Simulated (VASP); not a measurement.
# FeBrO (Pmmn) in VASP: a series of runs

FeBrO is run at these levels: PBE+U; tasks: single point.

Program: VASP 6.6.1. These are calculated values, not measurements. Logs are shortened: lines on timing, memory, paths and dates and some standing lists are left out, and cuts for length are marked.

### 1 The cell of the first run

Symmetry: Pmmn, No. 59, orthorhombic system. The conventional cell has a = 3.391 Å, b = 3.853 Å, c = 7.861 Å, α = 90.00°, β = 90.00°, γ = 90.00°. Fe (site symmetry mm2) has 4 O at 1.93 to 2.21 Å and 2 Br at 2.36 Å within 2.6 Å. Within 3.2 Å of Br (site symmetry mm2) lie 2 Fe at 2.36 Å and 5 O at 3.05 to 3.10 Å. O (site symmetry mm2) has 4 Fe at 1.93 to 2.21 Å within 2.6 Å.

### 2 Single point, PBE+U, collinear spin, ferromagnetic start

INCAR

```
SYSTEM = FeBrO
PREC = Accurate ; ENCUT = 520
EDIFF = 1E-7 ; ISMEAR = -1
SIGMA = 0.1 ; LREAL = .False.
LASPH = .True. ; NELM = 150
ALGO = Normal ; ISIF = 2
LWAVE = .False. ; LCHARG = .False.
ISPIN = 2 ; MAGMOM = 4 4 0 0 0 0
LORBIT = 11 ; LMAXMIX = 4
LDAU = .True. ; LDAUTYPE = 2
LDAUL = 2 -1 -1 ; LDAUU = 5.3 0 0
LDAUJ = 0 0 0 ; LDAUPRINT = 1
GGA = PE ; NBANDS = 34
```

KPOINTS

```
Automatic mesh
0
Gamma
  6 6 3
  0 0 0
```

POSCAR

```
FeBrO
1.0
    3.3910107500      0.0000000000      0.0000000000
    0.0000000000      3.8534210800      0.0000000000
    0.0000000000      0.0000000000      7.8609795900
Fe Br O
2 2 2
Direct
    0.5000000000      0.0000000000      0.0970000000
    0.0000000000      0.5000000000      0.9030000000
    0.0000000000      0.0000000000      0.3050000000
    0.5000000000      0.5000000000      0.6950000000
    0.0000000000      0.0000000000      0.9170000000
    0.5000000000      0.5000000000      0.0830000000
```

Potentials or basis: VASP PAW PBE potentials, release 64 (Fe, Br, O).

On the command line:

```
cat potpaw_PBE.64/Fe/POTCAR potpaw_PBE.64/Br/POTCAR potpaw_PBE.64/O/POTCAR > POTCAR
mpirun -np 1 vasp_std > vasp.out
```

OUTCAR:

```text
SYSTEM = FeBrO
   PREC = Accurate
   ENCUT = 520
   EDIFF = 1E-7
   ISMEAR = -1
   LREAL = .False.
   LASPH = .True.
   NELM = 150
   ISIF = 2
   ISPIN = 2
   LORBIT = 11
   GGA = PE

 ion  position               nearest neighbor table
   1  0.500  0.000  0.097-   6 1.93   6 1.93   5 2.21   5 2.21   3 2.36   3 2.36   2 2.99   2 2.99
                             2 2.99   2 2.99
   2  0.000  0.500  0.903-   5 1.93   5 1.93   6 2.21   6 2.21   4 2.36   4 2.36   1 2.99   1 2.99
                             1 2.99   1 2.99
   3  0.000  0.000  0.305-   1 2.36   1 2.36
   4  0.500  0.500  0.695-   2 2.36   2 2.36
   5  0.000  0.000  0.917-   2 1.93   2 1.93   1 2.21   1 2.21
   6  0.500  0.500  0.083-   1 1.93   1 1.93   2 2.21   2 2.21

  LATTYP: Found a simple orthorhombic cell.
 ALAT       =     3.3910107500
 B/A-ratio  =     1.1363635695
 C/A-ratio  =     2.3181818548

  Lattice vectors:

 A1 = (   3.3910107500,   0.0000000000,   0.0000000000)
 A2 = (   0.0000000000,   3.8534210800,   0.0000000000)
 A3 = (   0.0000000000,   0.0000000000,   7.8609795900)

Analysis of symmetry for initial positions (statically):
=====================================================================
 Subroutine PRICEL returns:
 Original cell was already a primitive cell.

 Routine SETGRP: Setting up the symmetry group for a
 simple orthorhombic supercell.

 Subroutine GETGRP returns: Found  8 space group operations
 (whereof  4 operations were pure point group operations)
 out of a pool of  8 trial point group operations.

The static configuration has the point symmetry C_2v.
 The point group associated with its full space group is D_2h.

Analysis of symmetry for dynamics (positions and initial velocities):
=====================================================================
 Subroutine PRICEL returns:
 Original cell was already a primitive cell.

 Routine SETGRP: Setting up the symmetry group for a
 simple orthorhombic supercell.

 Subroutine GETGRP returns: Found  8 space group operations
 (whereof  4 operations were pure point group operations)
 out of a pool of  8 trial point group operations.

The dynamic configuration has the point symmetry C_2v.
 The point group associated with its full space group is D_2h.

Analysis of structural, dynamic, and magnetic symmetry:
=====================================================================
 Subroutine PRICEL returns:
 Original cell was already a primitive cell.

 Routine SETGRP: Setting up the symmetry group for a
 simple orthorhombic supercell.

 Subroutine GETGRP returns: Found  8 space group operations
 (whereof  4 operations were pure point group operations)
 out of a pool of  8 trial point group operations.

The overall configuration has the point symmetry C_2v.
 The point group associated with its full space group is D_2h.

 Subroutine INISYM returns: Found  8 space group operations
 (whereof  4 operations are pure point group operations),
 and found     1 'primitive' translations

----------------------------------------------------------------------------------------

                                     Primitive cell

  volume of cell :     102.7194

  direct lattice vectors                    reciprocal lattice vectors
     3.391010750  0.000000000  0.000000000     0.294897325  0.000000000  0.000000000
     0.000000000  3.853421080  0.000000000     0.000000000  0.259509661  0.000000000
     0.000000000  0.000000000  7.860979590     0.000000000  0.000000000  0.127210609

  length of vectors
     3.391010750  3.853421080  7.860979590     0.294897325  0.259509661  0.127210609

  position of ions in fractional coordinates (direct lattice)
     0.500000000  0.000000000  0.097000000
     0.000000000  0.500000000  0.903000000
     0.000000000  0.000000000  0.305000000
     0.500000000  0.500000000  0.695000000
     0.000000000  0.000000000  0.917000000
     0.500000000  0.500000000  0.083000000

  ion indices of the primitive-cell ions
   primitive index   ion index
                 1           1
                 2           2
                 3           3
                 4           4
                 5           5
[... 102 lines left out ...]
   GGA     = PE    functional components
   LHFCALC =     F    Hartree Fock is set to
   AEXX    =    0.0000 exact exchange contribution
   IVDW    =     0    specifies the selected vdW correction
   LEPSILON=     F    determine dielectric tensor
   LRPA    =     F    only Hartree local field effects (RPA)
 spin polarized calculation
  energy-cutoff  :      520.00
  volume of cell :      102.72
 maximum number of plane-waves:      2792
 NGX is ok and might be reduce to    28

 number of electron      41.9999994 magnetization      10.0059315

atom =   1  type =  1  l = 2

 onsite density matrix

spin component  1

  0.9868  0.0000  0.0000  0.0000  0.0000
  0.0000  0.9870  0.0000  0.0000  0.0000
  0.0000  0.0000  0.9965  0.0000  0.0438
  0.0000  0.0000  0.0000  1.0345  0.0000
  0.0000  0.0000  0.0438  0.0000  1.0590

spin component  2

  0.0888  0.0000  0.0000  0.0000  0.0000
  0.0000  0.0925  0.0000  0.0000  0.0000
  0.0000  0.0000  0.0976  0.0000  0.1001
  0.0000  0.0000  0.0000  0.3392  0.0000
  0.0000  0.0000  0.1001  0.0000  0.2349

 occupancies and eigenvectors

  o =  0.0448  v =  0.0000  0.0000  0.0000  0.0000  0.0000  0.0000  0.0000 -0.8847  0.0000  0.4661      0.0000  0.0000  0.0000  0.0000  0.0000  0.0000  0.0000  0.0000  0.0000  0.0000
  o =  0.0888  v =  0.0000  0.0000  0.0000  0.0000  0.0000  1.0000  0.0000  0.0000  0.0000  0.0000      0.0000  0.0000  0.0000  0.0000  0.0000  0.0000  0.0000  0.0000  0.0000  0.0000
  o =  0.0925  v =  0.0000  0.0000  0.0000  0.0000  0.0000  0.0000  1.0000  0.0000  0.0000  0.0000      0.0000  0.0000  0.0000  0.0000  0.0000  0.0000  0.0000  0.0000  0.0000  0.0000
  o =  0.2876  v =  0.0000  0.0000  0.0000  0.0000  0.0000  0.0000  0.0000 -0.4661  0.0000 -0.8847      0.0000  0.0000  0.0000  0.0000  0.0000  0.0000  0.0000  0.0000  0.0000  0.0000
  o =  0.3392  v =  0.0000  0.0000  0.0000  0.0000  0.0000  0.0000  0.0000  0.0000 -1.0000  0.0000      0.0000  0.0000  0.0000  0.0000  0.0000  0.0000  0.0000  0.0000  0.0000  0.0000
  o =  0.9739  v =  0.0000  0.0000  0.8889 -0.0000 -0.4580  0.0000  0.0000  0.0000  0.0000  0.0000      0.0000  0.0000  0.0000  0.0000  0.0000  0.0000  0.0000  0.0000  0.0000  0.0000
  o =  0.9868  v =  1.0000  0.0000  0.0000  0.0000  0.0000  0.0000  0.0000  0.0000  0.0000  0.0000      0.0000  0.0000  0.0000  0.0000  0.0000  0.0000  0.0000  0.0000  0.0000  0.0000
  o =  0.9870  v =  0.0000  1.0000  0.0000  0.0000  0.0000  0.0000  0.0000  0.0000  0.0000  0.0000      0.0000  0.0000  0.0000  0.0000  0.0000  0.0000  0.0000  0.0000  0.0000  0.0000
  o =  1.0345  v =  0.0000  0.0000  0.0000  1.0000  0.0000  0.0000  0.0000  0.0000  0.0000  0.0000      0.0000  0.0000  0.0000  0.0000  0.0000  0.0000  0.0000  0.0000  0.0000  0.0000
  o =  1.0816  v =  0.0000  0.0000  0.4580 -0.0000  0.8889  0.0000  0.0000  0.0000  0.0000  0.0000      0.0000  0.0000  0.0000  0.0000  0.0000  0.0000  0.0000  0.0000  0.0000  0.0000

atom =   2  type =  1  l = 2

 onsite density matrix

spin component  1

  0.9868  0.0000  0.0000  0.0000  0.0000
  0.0000  0.9870  0.0000  0.0000  0.0000
  0.0000  0.0000  0.9965  0.0000  0.0438
  0.0000  0.0000  0.0000  1.0345  0.0000
  0.0000  0.0000  0.0438  0.0000  1.0590

spin component  2

  0.0888  0.0000  0.0000  0.0000  0.0000
  0.0000  0.0925  0.0000  0.0000  0.0000
  0.0000  0.0000  0.0976  0.0000  0.1001
  0.0000  0.0000  0.0000  0.3392  0.0000
  0.0000  0.0000  0.1001  0.0000  0.2349

 occupancies and eigenvectors

  o =  0.0448  v =  0.0000  0.0000  0.0000  0.0000  0.0000  0.0000  0.0000  0.8847 -0.0000 -0.4661      0.0000  0.0000  0.0000  0.0000  0.0000  0.0000  0.0000  0.0000  0.0000  0.0000
  o =  0.0888  v =  0.0000  0.0000  0.0000  0.0000  0.0000  1.0000  0.0000  0.0000  0.0000  0.0000      0.0000  0.0000  0.0000  0.0000  0.0000  0.0000  0.0000  0.0000  0.0000  0.0000
  o =  0.0925  v =  0.0000  0.0000  0.0000  0.0000  0.0000  0.0000  1.0000  0.0000  0.0000  0.0000      0.0000  0.0000  0.0000  0.0000  0.0000  0.0000  0.0000  0.0000  0.0000  0.0000
  o =  0.2876  v =  0.0000  0.0000  0.0000  0.0000  0.0000  0.0000  0.0000  0.4661  0.0000  0.8847      0.0000  0.0000  0.0000  0.0000  0.0000  0.0000  0.0000  0.0000  0.0000  0.0000
  o =  0.3392  v =  0.0000  0.0000  0.0000  0.0000  0.0000  0.0000  0.0000  0.0000 -1.0000  0.0000      0.0000  0.0000  0.0000  0.0000  0.0000  0.0000  0.0000  0.0000  0.0000  0.0000
  o =  0.9739  v =  0.0000  0.0000 -0.8889  0.0000  0.4580  0.0000  0.0000  0.0000  0.0000  0.0000      0.0000  0.0000  0.0000  0.0000  0.0000  0.0000  0.0000  0.0000  0.0000  0.0000
  o =  0.9868  v =  1.0000  0.0000  0.0000  0.0000  0.0000  0.0000  0.0000  0.0000  0.0000  0.0000      0.0000  0.0000  0.0000  0.0000  0.0000  0.0000  0.0000  0.0000  0.0000  0.0000
  o =  0.9870  v =  0.0000  1.0000  0.0000  0.0000  0.0000  0.0000  0.0000  0.0000  0.0000  0.0000      0.0000  0.0000  0.0000  0.0000  0.0000  0.0000  0.0000  0.0000  0.0000  0.0000
  o =  1.0345  v =  0.0000  0.0000  0.0000 -1.0000  0.0000  0.0000  0.0000  0.0000  0.0000  0.0000      0.0000  0.0000  0.0000  0.0000  0.0000  0.0000  0.0000  0.0000  0.0000  0.0000
  o =  1.0816  v =  0.0000  0.0000 -0.4580  0.0000 -0.8889  0.0000  0.0000  0.0000  0.0000  0.0000      0.0000  0.0000  0.0000  0.0000  0.0000  0.0000  0.0000  0.0000  0.0000  0.0000

 number of electron      41.9999994 magnetization       9.9994689

 Free energy of the ion-electron system (eV)
  ---------------------------------------------------
  ext. energy  EPLUGINS =         0.00000000
  ---------------------------------------------------
  free energy    TOTEN  =       -29.34955572 eV

  energy without entropy =      -29.34908367  energy(sigma->0) =      -29.34931969

 E-fermi :   2.6659     XC(G=0):  -9.6785

 val. band max:        2.0556228750   @ k =   0.0000   0.0000   0.3333
 cond. band min:       3.3382609052   @ k =   0.0000   0.0000   0.0000
 fundamental gap:      1.2826380302
 Fermi energy:         2.6659247976

 spin component 1

 k-point     1 :       0.0000    0.0000    0.0000
  band No.  band energies     occupation
      1     -16.6976      1.00000
      2     -15.9706      1.00000
      3     -12.6711      1.00000
      4     -12.6589      1.00000
      5      -6.0037      1.00000
      6      -5.8628      1.00000
[... 1721 lines left out ...]
     32      12.6617      0.00000
     33      13.1908      0.00000

 [... further k-points ...]

 [bands above 33 left out]

------------------------ aborting loop because EDIFF is reached ----------------------------------------

  FORCE on cell =-STRESS in cart. coord.  units (eV):
  Direction    XX          YY          ZZ          XY          YZ          ZX
  --------------------------------------------------------------------------------------
  -------------------------------------------------------------------------------------
  Total        7.1845658      5.2721939      9.2017223      0.0000000      0.0000000      0.0000000
  in kB      112.0621124     82.2336662    143.5249495      0.0000000      0.0000000      0.0000000
  external PRESSURE =     112.6069094 kB  Pullay stress =       0.0000000 kB

 VOLUME and BASIS-vectors are now :
 -----------------------------------------------------------------------------
  energy-cutoff  :      520.00
  volume of cell :      102.72
      direct lattice vectors                 reciprocal lattice vectors
     3.391010750  0.000000000  0.000000000     0.294897325  0.000000000  0.000000000
     0.000000000  3.853421080  0.000000000     0.000000000  0.259509661  0.000000000
     0.000000000  0.000000000  7.860979590     0.000000000  0.000000000  0.127210609

 POSITION                                       TOTAL-FORCE (eV/Angst)
 -----------------------------------------------------------------------------------
      1.69551      0.00000      0.76252         0.000000      0.000000     -1.250149
      0.00000      1.92671      7.09846         0.000000      0.000000      1.250149
      0.00000      0.00000      2.39760         0.000000      0.000000      2.568855
      1.69551      1.92671      5.46338         0.000000      0.000000     -2.568855
      0.00000      0.00000      7.20852         0.000000      0.000000      1.476083
      1.69551      1.92671      0.65246         0.000000      0.000000     -1.476083
 -----------------------------------------------------------------------------------
    total drift:                                0.000000     -0.000000     -0.000000

  FREE ENERGIE OF THE ION-ELECTRON SYSTEM (eV)
  ---------------------------------------------------
  free  energy   TOTEN  =       -29.3495557212 eV

  energy  without entropy=      -29.3490836665  energy(sigma->0) =      -29.34931969

 total charge

# of ion       s       p       d       tot
------------------------------------------
    1        0.397   0.557   5.889   6.842
    2        0.397   0.557   5.889   6.842
    3        1.620   3.308   0.030   4.957
    4        1.620   3.308   0.030   4.957
    5        1.565   3.460   0.000   5.025
    6        1.565   3.460   0.000   5.025
--------------------------------------------------
tot          7.164  14.649  11.836  33.649

 magnetization (x)

# of ion       s       p       d       tot
------------------------------------------
    1        0.028   0.034   4.202   4.264
    2        0.028   0.034   4.202   4.264
    3        0.014   0.231   0.002   0.247
    4        0.014   0.231   0.002   0.247
    5        0.019   0.342   0.000   0.360
    6        0.019   0.342   0.000   0.360
--------------------------------------------------
tot          0.121   1.212   8.409   9.742
```

It took 2.7 min on 1 thread of Intel Xeon 6975P-C (Granite Rapids), shared host; peak memory 0.35 GiB.

Results:

```yaml
Free_energy: -29.3496 eV
Pressure: 11.3 GPa
Largest_force: 2.569 eV/Å
Band_gap_on_the_k_mesh: 1.28 eV
Net_moment: 10.00 μB per cell
Site_moments: Fe +4.26; Br +0.25; O +0.36 μB
Valence_electrons_inside_the_program's_atomic_spheres: Fe 6.84; Br 4.96; O 5.03
```

Forces in eV/Å, atoms in the order of the input:
```
Fe   0.000  0.000 -1.250
Fe   0.000  0.000  1.250
Br   0.000  0.000  2.569
Br   0.000  0.000 -2.569
O    0.000  0.000  1.476
O    0.000  0.000 -1.476
```

Eigenvalues of the final occupation matrices:
| site | spin | trace | eigenvalues |
| --- | --- | --- | --- |
| site 1 d | 1 | 5.06 | 0.97 0.99 0.99 1.03 1.08 |
| site 1 d | 2 | 0.85 | 0.04 0.09 0.09 0.29 0.34 |
| site 2 d | 1 | 5.06 | 0.97 0.99 0.99 1.03 1.08 |
| site 2 d | 2 | 0.85 | 0.04 0.09 0.09 0.29 0.34 |

Caveat: the stress differs along the axes, from 8 to 14 GPa; this functional lacks dispersion, which binds layers or chains, so the pressure and a relaxed spacing across them are unreliable; the run started ferromagnetic, and an antiferromagnetic order may lie lower in energy; forces of over 1 eV/Å act on the atoms, so gaps and moduli don't describe the material at rest.

[end of part 1 of 2]
